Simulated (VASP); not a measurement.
# Yb (Fd-3m) in VASP: notebook, part 2 of 2

VASP 6.6.1.

## (3) Single point, PBEsol

This run uses another cell than the first one, of 72.44 Å³/atom.

INCAR reads:

```
PREC = Accurate ; ENCUT = 600
EDIFF = 1E-6 ; ISMEAR = -1
SIGMA = 0.05 ; LREAL = False
LASPH = True ; NELM = 200
ALGO = Normal ; ISIF = 2
LWAVE = False ; LCHARG = False
GGA = PS ; NBANDS = 31
GGA_COMPAT = False ; LMAXMIX = 6
```

KPOINTS reads:

```
regular mesh
0
Gamma
  5 5 5
```

POSCAR reads:

```
Yb
1.0
    0.0000000000      4.1686583338      4.1686583338
    4.1686583338      0.0000000000      4.1686583338
    4.1686583338      4.1686583338      0.0000000000
Yb
2
Direct
    0.0000000000      0.0000000000      0.0000000000
    0.2500000000      0.2500000000      0.2500000000
```

Potentials or basis: VASP PAW PBE potentials, release 64 (Yb).

Run with:

```
$ cat potpaw_PBE.64/Yb/POTCAR > POTCAR
$ mpirun -np 1 vasp_std > vasp.out
```

OUTCAR:

```text
PREC = Accurate
   ENCUT = 600
   EDIFF = 1E-6
   ISMEAR = -1
   LREAL = False
   LASPH = True
   NELM = 200
   ISIF = 2
   GGA = PS

 ion  position               nearest neighbor table
   1  0.000  0.000  0.000-   2 3.61   2 3.61   2 3.61   2 3.61
   2  0.250  0.250  0.250-   1 3.61   1 3.61   1 3.61   1 3.61

  LATTYP: Found a face centered cubic cell.
 ALAT       =     8.3373166676

  Lattice vectors:

 A1 = (   0.0000000000,   4.1686583338,   4.1686583338)
 A2 = (   4.1686583338,   0.0000000000,   4.1686583338)
 A3 = (   4.1686583338,   4.1686583338,   0.0000000000)

Analysis of symmetry for initial positions (statically):
=====================================================================
 Subroutine PRICEL returns:
 Original cell was already a primitive cell.

 Routine SETGRP: Setting up the symmetry group for a
 face centered cubic supercell.

 Subroutine GETGRP returns: Found 48 space group operations
 (whereof 24 operations were pure point group operations)
 out of a pool of 48 trial point group operations.

The static configuration has the point symmetry T_d .
 The point group associated with its full space group is O_h .

Analysis of symmetry for dynamics (positions and initial velocities):
=====================================================================
 Subroutine PRICEL returns:
 Original cell was already a primitive cell.

 Routine SETGRP: Setting up the symmetry group for a
 face centered cubic supercell.

 Subroutine GETGRP returns: Found 48 space group operations
 (whereof 24 operations were pure point group operations)
 out of a pool of 48 trial point group operations.

The dynamic configuration has the point symmetry T_d .
 The point group associated with its full space group is O_h .
[... 93 lines left out ...]
   TEBEG  =    0.0;   TEEND  =   0.0 temperature during run
   PSTRESS=    0.0 pullay stress
   NELECT =      48.0000    total number of electrons
   NUPDOWN=      -1.0000    fix difference up-down
   EMIN   =  10.00;   EMAX   =-10.00  energy-range for DOS
   EFERMI =   0.00;   METHOD = LEGACY
   ISMEAR =    -1;   SIGMA  =   0.05  broadening in eV -4-tet -1-fermi 0-gaus
   EFERMI_NEDOS =   21; number of points for ismear=-14 and -15
   IALGO  =     38    algorithm
   IMIX   =      4    mixing-type and parameters
     AMIX     =   0.40;   BMIX     =  1.00
     AMIX_MAG =   1.60;   BMIX_MAG =  1.00
  volume/ion in A,a.u.               =      72.44       488.86
  Fermi-wavevector in a.u.,A,eV,Ry     =   1.132789  2.140660 17.459138  1.283210
  Thomas-Fermi vector in A             =   2.269490
   LORBIT       =      0    0 simple, 1 ext, 2 COOP (PROOUT), +10 PAW based schemes
   GGA     = PS    functional components
   LHFCALC =     F    Hartree Fock is set to
   AEXX    =    0.0000 exact exchange contribution
   IVDW    =     0    specifies the selected vdW correction
   LEPSILON=     F    determine dielectric tensor
   LRPA    =     F    only Hartree local field effects (RPA)
 non-spin polarized calculation
  energy-cutoff  :      600.00
  volume of cell :      144.88
 maximum number of plane-waves:      4909
   NGX = 23   NGY = 23   NGZ = 23

 number of electron      47.9999990 magnetization

 Free energy of the ion-electron system (eV)
  ---------------------------------------------------
  ext. energy  EPLUGINS =         0.00000000
  ---------------------------------------------------
  free energy    TOTEN  =        -5.15743938 eV

  energy without entropy =       -5.12415741  energy(sigma->0) =       -5.14079840

 E-fermi :  -0.4633     XC(G=0):  -6.7325

 val. band max:       -0.5747453721   @ k =  -0.4000   0.4000   0.0000
 cond. band min:      -0.4583287096   @ k =  -0.4000   0.4000   0.2000
 fundamental gap:      0.1164166625
 Fermi energy:        -0.4633222919

 k-point     1 :       0.0000    0.0000    0.0000
  band No.  band energies     occupation
      1     -52.6578      2.00000
      2     -52.6418      2.00000
      3     -25.1372      2.00000
      4     -25.1372      2.00000
      5     -25.1372      2.00000
      6     -25.0149      2.00000
[... 329 lines left out ...]
     30       1.5526      0.00000
     31       2.4577      0.00000

------------------------ aborting loop because EDIFF is reached ----------------------------------------

  FORCE on cell =-STRESS in cart. coord.  units (eV):
  Direction    XX          YY          ZZ          XY          YZ          ZX
  --------------------------------------------------------------------------------------
  -------------------------------------------------------------------------------------
  Total        0.3620638      0.3620638      0.3620638      0.0000000      0.0000000      0.0000000
  in kB        4.0038408      4.0038408      4.0038408      0.0000000      0.0000000      0.0000000
  external PRESSURE =       4.0038408 kB  Pullay stress =       0.0000000 kB

 VOLUME and BASIS-vectors are now :
 -----------------------------------------------------------------------------
  energy-cutoff  :      600.00
  volume of cell :      144.88
      direct lattice vectors                 reciprocal lattice vectors
     0.000000000  4.168658334  4.168658334    -0.119942667  0.119942667  0.119942667
     4.168658334  0.000000000  4.168658334     0.119942667 -0.119942667  0.119942667
     4.168658334  4.168658334  0.000000000     0.119942667  0.119942667 -0.119942667

 POSITION                                       TOTAL-FORCE (eV/Angst)
 -----------------------------------------------------------------------------------
      0.00000      0.00000      0.00000        -0.000000      0.000000      0.000000
      2.08433      2.08433      2.08433         0.000000     -0.000000     -0.000000
 -----------------------------------------------------------------------------------
    total drift:                               -0.000000      0.000000      0.000000

  FREE ENERGIE OF THE ION-ELECTRON SYSTEM (eV)
  ---------------------------------------------------
  free  energy   TOTEN  =        -5.1574393782 eV

  energy  without entropy=       -5.1241574121  energy(sigma->0) =       -5.14079840
```

stdout:

```text
POSCAR found type information on POSCAR Yb
 POSCAR found :  1 types and       2 ions
 scaLAPACK will be used
 -----------------------------------------------------------------------------
|                                                                             |
|                                                                             |
|     You enforced a specific xc type in the INCAR file but a different       |
|     I HOPE YOU KNOW WHAT YOU ARE DOING!                                     |
|                                                                             |
 -----------------------------------------------------------------------------

 LDA part: xc-table for (Slater+PW92), standard interpolation
 POSCAR, INCAR and KPOINTS ok, starting setup
 FFT: planning ... GRIDC
 FFT: planning ... GRID_SOFT
 FFT: planning ... GRID
 WAVECAR not read
 entering main loop
```

Wall time 1.8 min (1 thread of Intel Xeon (Emerald Rapids), shared host); peak memory 0.33 GiB.

What came out:

```yaml
Free_energy: -5.1574 eV
Pressure: 0.4 GPa
Band_gap_on_the_k_mesh: zero (bands 24 and 25 overlap by 1.13 eV)
```

Caveat: the PAW data sets were made with another functional, which shifts forces and pressure a little; spin-orbit coupling is left out, which moves the levels of the heavy elements. Spin polarisation is off, so any magnetic state and its effect on volume and gap are missing.

The gap in the log of VASP goes by the Fermi energy; the results here count the filled bands.